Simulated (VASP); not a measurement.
A run of VASP 6.6.1 is set up as follows.

The input INCAR:

```
PREC     = Accurate       # precision mode
ENCUT    = 500            # plane-wave cutoff, eV
EDIFF    = 1E-6           # SCF threshold, eV
ISMEAR   = 0              # smearing method
SIGMA    = 0.1            # smearing width, eV
LREAL    = F              # projectors in reciprocal space
LASPH    = T              # aspherical terms in the spheres
NELM     = 120            # most SCF steps
ALGO     = Normal         # electronic algorithm
ISIF     = 2              # what is computed and relaxed
LWAVE    = F              # write WAVECAR
LCHARG   = F              # write CHGCAR
GGA      = PE             # functional
NBANDS   = 21             # bands
GGA_COMPAT= F
```

The input KPOINTS:

```
Automatic mesh
0
Gamma
  12 12 12
```

POSCAR

```
Ge
1.0
    0.0000000000      2.8805231811      2.8805231811
    2.8805231811      0.0000000000      2.8805231811
    2.8805231811      2.8805231811      0.0000000000
Ge
2
Direct
    0.0000000000      0.0000000000      0.0000000000
    0.2500000000      0.2500000000      0.2500000000
```

Potentials or basis: VASP PAW PBE potentials, release 64 (Ge_d).

Launch:

```sh
$ cat potpaw_PBE.64/Ge_d/POTCAR > POTCAR
$ mpirun -np 1 vasp_std > vasp.out
```

(1) Predict the band gap on the k mesh.

(2) Predict the pressure.

## Answers

(1) zero (filled and empty bands touch).

(2) -0.1 GPa.

Caveat: semilocal functionals underestimate gaps, and a narrow one can read as zero.

The PBE single point behind this (2 atoms in its input) took 88 s of wall time on one MPI rank of Intel Xeon 8481C. The host was shared with other jobs.
